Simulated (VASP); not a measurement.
# Ta5Si (I422) in VASP: notebook

The runs below take Ta5Si through single point, relaxation of cell and atoms, with PBE.

Program: VASP 6.6.1. These are calculated values, not measurements. Logs are shortened: lines on timing, memory, paths and dates and some standing lists are left out, and cuts for length are marked.

### Step 1. The cell of the first run

Symmetry: I422, No. 97, tetragonal system. The conventional cell has a = 6.405 Å, b = 6.405 Å, c = 5.235 Å, α = 90.00°, β = 90.00°, γ = 90.00°. Within 3.5 Å of Ta (site symmetry 422) lie 2 Si at 2.62 Å and 8 Ta at 2.74 Å. Within 3.6 Å of Ta (site symmetry 2) lie 13 Ta at 2.74 to 3.40 Å and 2 Si at 2.74 Å. Si (site symmetry 422) has 10 Ta at 2.62 to 2.74 Å within 3.5 Å.

### Step 2. Single point, PBE

Contents of INCAR:

```
SYSTEM = Ta5Si
ALGO = Normal ; EDIFF = 1E-7
ENCUT = 520 ; GGA = PE
ISIF = 2 ; ISMEAR = 0
LASPH = .TRUE. ; LCHARG = .FALSE.
LREAL = .FALSE. ; LWAVE = .FALSE.
NBANDS = 38 ; NELM = 100
PREC = Accurate ; SIGMA = 0.2
```

Contents of KPOINTS:

```
k-points
0
G
  4 4 4
  0 0 0
```

Contents of POSCAR:

```
Ta5Si
1.0
   -3.2025281571      3.2025281571      2.6176135630
    3.2025281571     -3.2025281571      2.6176135630
    3.2025281571      3.2025281571     -2.6176135630
Ta Si
5 1
Direct
    0.5000000000      0.5000000000      0.0000000000
    0.9099067788      0.4099067788      0.8198135575
    0.4099067788      0.5900932212      0.5000000000
    0.5900932212      0.0900932212      0.1801864425
    0.0900932212      0.9099067788      0.5000000000
    0.0000000000      0.0000000000      0.0000000000
```

Potentials or basis: VASP PAW PBE potentials, release 64 (Ta_pv, Si).

Command:

```
cat potpaw_PBE.64/Ta_pv/POTCAR potpaw_PBE.64/Si/POTCAR > POTCAR
mpirun -np 1 vasp_std > vasp.out
```

OUTCAR:

```text
SYSTEM = Ta5Si
   EDIFF = 1E-7
   ENCUT = 520
   GGA = PE
   ISIF = 2
   ISMEAR = 0
   LASPH = .TRUE.
   LREAL = .FALSE.
   NELM = 100
   PREC = Accurate

 ion  position               nearest neighbor table
   1  0.500  0.500  0.000-   6 2.62   6 2.62   5 2.74   3 2.74   5 2.74   3 2.74   2 2.74   4 2.74
                             4 2.74   2 2.74
   2  0.910  0.410  0.820-   1 2.74   6 2.74   1 2.74   6 2.74   4 2.90   4 3.08   4 3.08   3 3.32
                             5 3.32   3 3.32   5 3.32   5 3.40   3 3.40   3 3.40   5 3.40
   3  0.410  0.590  0.500-   6 2.74   1 2.74   1 2.74   6 2.74   5 2.90   5 3.08   5 3.08   4 3.32
                             2 3.32   2 3.32   4 3.32   2 3.40   4 3.40   2 3.40   4 3.40
   4  0.590  0.090  0.180-   1 2.74   6 2.74   1 2.74   6 2.74   2 2.90   2 3.08   2 3.08   3 3.32
                             5 3.32   5 3.32   3 3.32   3 3.40   5 3.40   5 3.40   3 3.40
   5  0.090  0.910  0.500-   1 2.74   6 2.74   6 2.74   1 2.74   3 2.90   3 3.08   3 3.08   4 3.32
                             2 3.32   2 3.32   4 3.32   2 3.40   4 3.40   4 3.40   2 3.40
   6  0.000  0.000  0.000-   1 2.62   1 2.62   5 2.74   5 2.74   3 2.74   3 2.74   4 2.74   2 2.74
                             4 2.74   2 2.74

  LATTYP: Found a body centered tetragonal cell.
 ALAT       =     6.4050563142
 C/A-ratio  =     0.8173584851

  Lattice vectors:

 A1 = (  -3.2025281571,   3.2025281571,   2.6176135630)
 A2 = (   3.2025281571,  -3.2025281571,   2.6176135630)
 A3 = (   3.2025281571,   3.2025281571,  -2.6176135630)

Analysis of symmetry for initial positions (statically):
=====================================================================
 Subroutine PRICEL returns:
 Original cell was already a primitive cell.

 Routine SETGRP: Setting up the symmetry group for a
 body centered tetragonal supercell.

 Subroutine GETGRP returns: Found  8 space group operations
 (whereof  8 operations were pure point group operations)
 out of a pool of 16 trial point group operations.

The static configuration has the point symmetry D_4 .

Analysis of symmetry for dynamics (positions and initial velocities):
=====================================================================
 Subroutine PRICEL returns:
 Original cell was already a primitive cell.

 Routine SETGRP: Setting up the symmetry group for a
 body centered tetragonal supercell.

 Subroutine GETGRP returns: Found  8 space group operations
 (whereof  8 operations were pure point group operations)
 out of a pool of 16 trial point group operations.

The dynamic configuration has the point symmetry D_4 .

 Subroutine INISYM returns: Found  8 space group operations
 (whereof  8 operations are pure point group operations),
 and found     1 'primitive' translations

----------------------------------------------------------------------------------------

                                     Primitive cell

  volume of cell :     107.3869

  direct lattice vectors                    reciprocal lattice vectors
    -3.202528157  3.202528157  2.617613563     0.000000000  0.156126652  0.191013680
     3.202528157 -3.202528157  2.617613563     0.156126652  0.000000000  0.191013680
     3.202528157  3.202528157 -2.617613563     0.156126652  0.156126652  0.000000000

  length of vectors
     5.231087264  5.231087264  5.231087264     0.246701758  0.246701758  0.220796429

  position of ions in fractional coordinates (direct lattice)
     0.500000000  0.500000000  0.000000000
     0.909906779  0.409906779  0.819813557
     0.409906779  0.590093221  0.500000000
     0.590093221  0.090093221  0.180186443
     0.090093221  0.909906779  0.500000000
     0.000000000  0.000000000  0.000000000

  ion indices of the primitive-cell ions
   primitive index   ion index
                 1           1
                 2           2
                 3           3
                 4           4
                 5           5
                 6           6

----------------------------------------------------------------------------------------

 KPOINTS: k-points

Automatic generation of k-mesh.
 Grid dimensions read from file:
 generate k-points for:    4    4    4

 Generating k-lattice:

  Cartesian coordinates                     Fractional coordinates (reciprocal lattice)
     0.000000000  0.039031663  0.047753420     0.250000000  0.000000000  0.000000000
     0.039031663  0.000000000  0.047753420     0.000000000  0.250000000  0.000000000
     0.039031663  0.039031663  0.000000000     0.000000000  0.000000000  0.250000000

  Length of vectors
     0.061675440  0.061675440  0.055199107

  Shift w.r.t. Gamma in fractional coordinates (k-lattice)
     0.000000000  0.000000000  0.000000000

 Subroutine IBZKPT returns following result:
 ===========================================

 Found     13 irreducible k-points:

 Following reciprocal coordinates:
            Coordinates               Weight
  0.000000  0.000000  0.000000      1.000000
  0.250000  0.000000  0.000000      8.000000
  0.500000  0.000000  0.000000      4.000000
  0.250000  0.250000  0.000000      8.000000
  0.500000  0.250000  0.000000     16.000000
 -0.250000  0.250000  0.000000      4.000000
  0.500000  0.500000  0.000000      2.000000
  0.250000  0.250000  0.250000      2.000000
 -0.250000  0.250000  0.250000      4.000000
  0.500000  0.500000  0.250000      4.000000
 -0.250000  0.500000  0.250000      8.000000
 -0.250000 -0.250000  0.250000      2.000000
  0.500000  0.500000  0.500000      1.000000
   k-points           NKPTS =     13   k-points in BZ     NKDIM =     13   number of bands    NBANDS=     38
   number of dos      NEDOS =    301   number of ions     NIONS =      6
   total plane-waves  NPLWV =  64000
   dimension x,y,z NGX =    40 NGY =   40 NGZ =   40
   dimension x,y,z NGXF=    80 NGYF=   80 NGZF=   80
   ions per type =               5   1
   NGX,Y,Z   is equivalent  to a cutoff of  12.71, 12.71, 12.71 a.u.
   NGXF,Y,Z  is equivalent  to a cutoff of  25.42, 25.42, 25.42 a.u.
 SYSTEM =  Ta5Si
   PREC   = accura    normal or accurate (medium, high low for compatibility)
   ISTART =      0    job   : 0-new  1-cont  2-samecut
   ICHARG =      2    charge: 1-file 2-atom 10-const
   ISPIN  =      1    spin polarized calculation?
   LNONCOLLINEAR =      F non collinear calculations
   LSORBIT =      F    spin-orbit coupling
   LASPH  =      T    aspherical Exc in radial PAW
   ENCUT  =  520.0 eV  38.22 Ry    6.18 a.u.   9.73  9.73  9.73*2*pi/ulx,y,z
   NELM   =    100;   NELMIN=  2; NELMDL= -5     # of ELM steps
   EDIFF  = 0.1E-06   stopping-criterion for ELM
   LREAL  =      F    real-space projection
   EDIFFG = 0.1E-05   stopping-criterion for IOM
   NSW    =      0    number of steps for IOM
   IBRION =     -1    ionic relax: 0-MD 1-quasi-New 2-CG
   NFREE  =      0    steps in history (QN), initial steepest desc. (CG)
   ISIF   =      2    stress and relaxation
   ISYM   =      2    0-nonsym 1-usesym 2-fastsym
   POTIM  = 0.5000    time-step for ionic-motion
   TEBEG  =    0.0;   TEEND  =   0.0 temperature during run
   PSTRESS=    0.0 pullay stress
   NELECT =      59.0000    total number of electrons
   NUPDOWN=      -1.0000    fix difference up-down
   EMIN   =  10.00;   EMAX   =-10.00  energy-range for DOS
   EFERMI =   0.00;   METHOD = LEGACY
   ISMEAR =     0;   SIGMA  =   0.20  broadening in eV -4-tet -1-fermi 0-gaus
   EFERMI_NEDOS =   21; number of points for ismear=-14 and -15
   IALGO  =     38    algorithm
   IMIX   =      4    mixing-type and parameters
     AMIX     =   0.40;   BMIX     =  1.00
     AMIX_MAG =   1.60;   BMIX_MAG =  1.00
  volume/ion in A,a.u.               =      17.90       120.78
  Fermi-wavevector in a.u.,A,eV,Ry     =   1.340834  2.533809 24.461042  1.797836
  Thomas-Fermi vector in A             =   2.469116
   LORBIT       =      0    0 simple, 1 ext, 2 COOP (PROOUT), +10 PAW based schemes
   GGA     = PE    functional components
   LHFCALC =     F    Hartree Fock is set to
   AEXX    =    0.0000 exact exchange contribution
   IVDW    =     0    specifies the selected vdW correction
   LEPSILON=     F    determine dielectric tensor
   LRPA    =     F    only Hartree local field effects (RPA)
 non-spin polarized calculation
 Gauss-broadening in eV      SIGMA  =   0.20
  energy-cutoff  :      520.00
  volume of cell :      107.39
 maximum number of plane-waves:      2908
 NGX is ok and might be reduce to    40

 number of electron      59.0000002 magnetization

 Free energy of the ion-electron system (eV)
  ---------------------------------------------------
  ext. energy  EPLUGINS =         0.00000000
  ---------------------------------------------------
  free energy    TOTEN  =       -64.72662260 eV

  energy without entropy =      -64.59470426  energy(sigma->0) =      -64.66066343

 E-fermi :   6.1069     XC(G=0): -12.2495

 val. band max:        6.0786231199   @ k =   0.0000   0.0000   0.0000
 cond. band min:       6.1093436851   @ k =   0.5000   0.2500   0.0000
 fundamental gap:      0.0307205652
 Fermi energy:         6.1068657163

 k-point     1 :       0.0000    0.0000    0.0000
  band No.  band energies     occupation
      1     -28.5607      2.00000
      2     -28.5607      2.00000
      3     -28.4693      2.00000
      4     -28.3225      2.00000
      5     -28.2808      2.00000
      6     -28.2808      2.00000
[... 30 lines left out ...]
     37       8.6988      0.00000
     38       9.6212      0.00000

 k-point     2 :       0.2500    0.0000    0.0000
  band No.  band energies     occupation
      1     -28.5965      2.00000
      2     -28.4997      2.00000
      3     -28.3752      2.00000
      4     -28.3341      2.00000
      5     -28.3114      2.00000
      6     -28.2377      2.00000
[... 30 lines left out ...]
     37       9.0050      0.00000
     38       9.2636      0.00000
[... 408 lines left out ...]
     37       8.8073      0.00000
     38       9.8115      0.00000

 k-point    13 :       0.5000    0.5000    0.5000
  band No.  band energies     occupation
      1     -28.4155      2.00000
      2     -28.3152      2.00000
      3     -28.2962      2.00000
      4     -28.2962      2.00000
      5     -28.2958      2.00000
      6     -28.1804      2.00000
[... 30 lines left out ...]
     37       9.0021      0.00000
     38       9.1447      0.00000

------------------------ aborting loop because EDIFF is reached ----------------------------------------

  FORCE on cell =-STRESS in cart. coord.  units (eV):
  Direction    XX          YY          ZZ          XY          YZ          ZX
  --------------------------------------------------------------------------------------
  -------------------------------------------------------------------------------------
  Total       -0.3506077     -0.3506077      0.0792679      0.0000000      0.0000000      0.0000000
  in kB       -5.2309505     -5.2309505      1.1826509      0.0000000      0.0000000      0.0000000
  external PRESSURE =      -3.0930834 kB  Pullay stress =       0.0000000 kB

 VOLUME and BASIS-vectors are now :
 -----------------------------------------------------------------------------
  energy-cutoff  :      520.00
  volume of cell :      107.39
      direct lattice vectors                 reciprocal lattice vectors
    -3.202528157  3.202528157  2.617613563     0.000000000  0.156126652  0.191013680
     3.202528157 -3.202528157  2.617613563     0.156126652  0.000000000  0.191013680
     3.202528157  3.202528157 -2.617613563     0.156126652  0.156126652  0.000000000

 POSITION                                       TOTAL-FORCE (eV/Angst)
 -----------------------------------------------------------------------------------
      0.00000      0.00000      2.61761        -0.000000      0.000000     -0.000000
      1.02421      4.22674      1.30881         0.015322      0.015322     -0.000000
      2.17832      1.02421      1.30881        -0.015322      0.015322     -0.000000
     -1.02421      2.17832      1.30881        -0.015322     -0.015322      0.000000
      4.22674     -1.02421      1.30881         0.015322     -0.015322     -0.000000
      0.00000      0.00000      0.00000        -0.000000      0.000000     -0.000000
 -----------------------------------------------------------------------------------
    total drift:                               -0.000000      0.000000     -0.000000

  FREE ENERGIE OF THE ION-ELECTRON SYSTEM (eV)
  ---------------------------------------------------
  free  energy   TOTEN  =       -64.7266226011 eV

  energy  without entropy=      -64.5947042572  energy(sigma->0) =      -64.66066343
```

Wall time 29 s (1 thread of Intel Xeon 6975P-C (Granite Rapids), shared host); peak memory 0.24 GiB.

Results:

```yaml
Free_energy: -64.7266 eV
Pressure: -0.3 GPa
Largest_force: 0.022 eV/Å
Band_gap_on_the_k_mesh: zero (an odd number of electrons rules out a gap without spin polarisation)
```

Forces in eV/Å, atoms in the order of the input:
```
Ta   0.000  0.000  0.000
Ta   0.015  0.015  0.000
Ta  -0.015  0.015  0.000
Ta  -0.015 -0.015  0.000
Ta   0.015 -0.015  0.000
Si   0.000  0.000  0.000
```

Stress tensor (GPa, compression positive):
```
-0.52  0.00  0.00
 0.00 -0.52  0.00
 0.00  0.00  0.12
```

Caveat: the k points lie up to 0.39 Å⁻¹ apart, too coarse for converged energies and pressures of a metal; spin-orbit coupling is left out, which moves the levels of the heavy elements.

### Step 3. Relaxation of cell and atoms, PBE

This run uses another cell than the first one, of 16.02 Å³/atom.

Contents of INCAR:

```
SYSTEM = Ta5Si
PREC = Accurate
ENCUT = 600
EDIFF = 1E-6
ISMEAR = 0
SIGMA = 0.2
LREAL = .False.
LASPH = .True.
NELM = 80
ALGO = Normal
ISIF = 3
LWAVE = .False.
LCHARG = .False.
GGA = PE
IBRION = 2
NSW = 36
EDIFFG = -0.08
```

Contents of KPOINTS:

```
Automatic mesh
0
Gamma
  4 4 4
  0 0 0
```

Contents of POSCAR:

```
Ta5Si
1.0
   -3.1000000000      3.1000000000      2.5000000000
    3.1000000000     -3.1000000000      2.5000000000
    3.1000000000      3.1000000000     -2.5000000000
Ta Si
5 1
Direct
    0.5000000000      0.5000000000      0.0000000000
    0.9100000000      0.4100000000      0.8200000000
    0.4100000000      0.5900000000      0.5000000000
    0.5900000000      0.0900000000      0.1800000000
    0.0900000000      0.9100000000      0.5000000000
    0.0000000000      0.0000000000      0.0000000000
```

Potentials or basis: VASP PAW PBE potentials, release 64 (Ta_pv, Si).

Command:

```
cat potpaw_PBE.64/Ta_pv/POTCAR potpaw_PBE.64/Si/POTCAR > POTCAR
mpirun -np 1 vasp_std > vasp.out
```

Run time: 1.7 min. Hardware: 1 thread of Intel Xeon 6975P-C (Granite Rapids), shared host; peak memory 0.26 GiB.

Results (log left out):

```yaml
Free_energy: -64.7234 eV
Relaxed_volume: 17.90 Å³/atom
Relaxed_cell: a = 5.233 Å, b = 5.233 Å, c = 5.233 Å, α = 104.39°, β = 104.39°, γ = 120.20°
Space_group_after_relaxing_to_0.1_Å: I422 (No. 97)
Energy_gained_by_relaxing: 139.5 meV/atom
Ionic_steps: 4
Pressure_after_relaxing: -0.3 GPa
Largest_force_after_relaxing: 0.050 eV/Å
Band_gap_on_the_k_mesh: zero (an odd number of electrons rules out a gap without spin polarisation)
```

Forces in eV/Å, atoms in the order of the input:
```
Ta   0.000  0.000  0.000
Ta   0.036  0.036  0.000
Ta  -0.036  0.036  0.000
Ta  -0.036 -0.036  0.000
Ta   0.036 -0.036  0.000
Si   0.000  0.000  0.000
```

Stress tensor (GPa, compression positive):
```
-0.70  0.00  0.00
 0.00 -0.70  0.00
 0.00  0.00  0.58
```

The path:
```csv
step,energy change (eV),largest force (eV/Å),pressure (GPa),volume (Å³)
1,0.0000,0.2398,25.98,96.10
2,2.3933,0.2985,-28.21,136.90
3,-0.8316,0.0652,-1.80,108.28
4,-0.8372,0.0503,-0.27,107.39
```

Final structure:
```xyz
6
Lattice="-3.2080 3.2080 2.6088 3.2080 -3.2080 2.6088 3.2080 3.2080 -2.6088" Properties=species:S:1:pos:R:3 pbc="T T T"
Ta    0.0000    0.0000    2.6088
Ta    1.0234    4.2314    1.3044
Ta    2.1846    1.0234    1.3044
Ta   -1.0234    2.1846    1.3044
Ta    4.2314   -1.0234    1.3044
Si    0.0000    0.0000    0.0000
```

Levels at points of the mesh, in eV from the Fermi level:
| k point | band 27 | band 28 | band 29 | band 30 | band 31 | band 32 | band 33 | band 34 |
| --- | --- | --- | --- | --- | --- | --- | --- | --- |
| (0.00, 0.00, 0.00) | -1.00 | -0.15 | -0.10 | -0.03 | 0.43 | 0.43 | 0.82 | 1.41 |
| (0.50, 0.00, 0.00) | -1.05 | -0.38 | -0.35 | -0.07 | 0.29 | 1.28 | 1.29 | 1.94 |
| (0.50, 0.50, 0.00) | -0.96 | -0.87 | -0.71 | 0.04 | 0.27 | 0.89 | 1.44 | 2.26 |
| (0.50, 0.50, 0.50) | -1.37 | -1.26 | -1.08 | -0.38 | -0.33 | 1.16 | 1.16 | 1.92 |

Caveat: the k points lie up to 0.39 Å⁻¹ apart in the final cell, too coarse for converged energies and pressures of a metal; spin-orbit coupling is left out, which moves the levels of the heavy elements; the relaxation stopped at a loose force limit of 0.08 eV/Å, so its end isn't a converged minimum.

### Step 4. Single point, PBE

This run uses another cell than the first one, of 17.84 Å³/atom.

Contents of INCAR:

```
SYSTEM = Ta5Si
PREC = Accurate
ENCUT = 520
EDIFF = 1E-6
ISMEAR = 0
SIGMA = 0.1
LREAL = .FALSE.
LASPH = .TRUE.
NELM = 100
ALGO = Fast
ISIF = 2
LWAVE = .FALSE.
LCHARG = .FALSE.
GGA = PE
NBANDS = 38
```

Contents of KPOINTS:

```
regular mesh
0
G
  8 8 8
  0 0 0
```

Contents of POSCAR:

```
Ta5Si
1.0
   -3.1871676971      3.1871676971      2.6346514092
    3.1871676971     -3.1871676971      2.6346514092
    3.1871676971      3.1871676971     -2.6346514092
Ta Si
5 1
Direct
    0.5000000000      0.5000000000      0.0000000000
    0.9107009264      0.4107009264      0.8214018527
    0.4107009264      0.5892990736      0.5000000000
    0.5892990736      0.0892990736      0.1785981473
    0.0892990736      0.9107009264      0.5000000000
    0.0000000000      0.0000000000      0.0000000000
```

Command:

```
cat potpaw_PBE.64/Ta_pv/POTCAR potpaw_PBE.64/Si/POTCAR > POTCAR
mpirun -np 1 vasp_std > vasp.out
```

Wall time 1.9 min (1 thread of Intel Xeon 6975P-C (Granite Rapids), shared host); peak memory 0.36 GiB.

It converged, with:

```yaml
Free_energy: -64.6609 eV
Pressure: 0.1 GPa
Largest_force: 0.003 eV/Å
Band_gap_on_the_k_mesh: zero (an odd number of electrons rules out a gap without spin polarisation)
```

Forces in eV/Å, atoms in the order of the input:
```
Ta   0.000  0.000  0.000
Ta  -0.002 -0.002  0.000
Ta   0.002 -0.002  0.000
Ta   0.002  0.002  0.000
Ta  -0.002  0.002  0.000
Si   0.000  0.000  0.000
```

Levels at points of the mesh, in eV from the Fermi level:
```csv
k point,band 26,band 27,band 28,band 29,band 30,band 31,band 32,band 33,band 34,band 35
"(0.00, 0.00, 0.00)",-0.97,-0.97,-0.21,-0.17,-0.01,0.54,0.54,0.88,1.53,1.53
"(0.50, 0.00, 0.00)",-1.36,-1.08,-0.39,-0.31,-0.01,0.30,1.32,1.35,2.05,2.28
"(0.50, 0.50, 0.00)",-1.10,-0.94,-0.83,-0.69,0.09,0.29,0.89,1.41,2.38,2.39
"(0.50, 0.50, 0.50)",-1.65,-1.28,-1.27,-1.02,-0.29,-0.29,1.29,1.29,1.90,2.60
```

Caveat: spin-orbit coupling is left out, which moves the levels of the heavy elements.

### Step 5. The runs side by side

```tsv
task	cell	k mesh	cutoff (eV)	smearing	gap on the mesh (eV)	pressure (GPa)	largest force (eV/Å)
single point	a = 5.231 Å, angles 104.5, 104.5, 119.9°, 6 atoms, atomic positions A	4 × 4 × 4	520	gaussian 0.2 eV	none	-0.3	0.02
relaxation of cell and atoms	relaxed from a = 5.047 Å, angles 104.2, 104.2, 120.6°, 6 atoms, atomic positions B	4 × 4 × 4	600	gaussian 0.2 eV	none	-0.3	0.05
single point	a = 5.221 Å, angles 104.8, 104.8, 119.4°, 6 atoms, atomic positions C	8 × 8 × 8	520	gaussian 0.1 eV	none	0.1	-
```

Alike in all rows: level PBE; potentials or basis VASP PAW PBE potentials, release 64 (Ta_pv, Si); no spin polarisation.

Caveats: some runs use coarse meshes; spin-orbit coupling is left out, which moves the levels of the heavy elements; the relaxation stopped at a loose force limit of 0.08 eV/Å, so its end isn't a converged minimum (at least some runs).

Total energies depend on the potentials used, so only differences within one code and one set of settings carry meaning.

The gap in the log of VASP goes by the Fermi energy; the results here count the filled bands.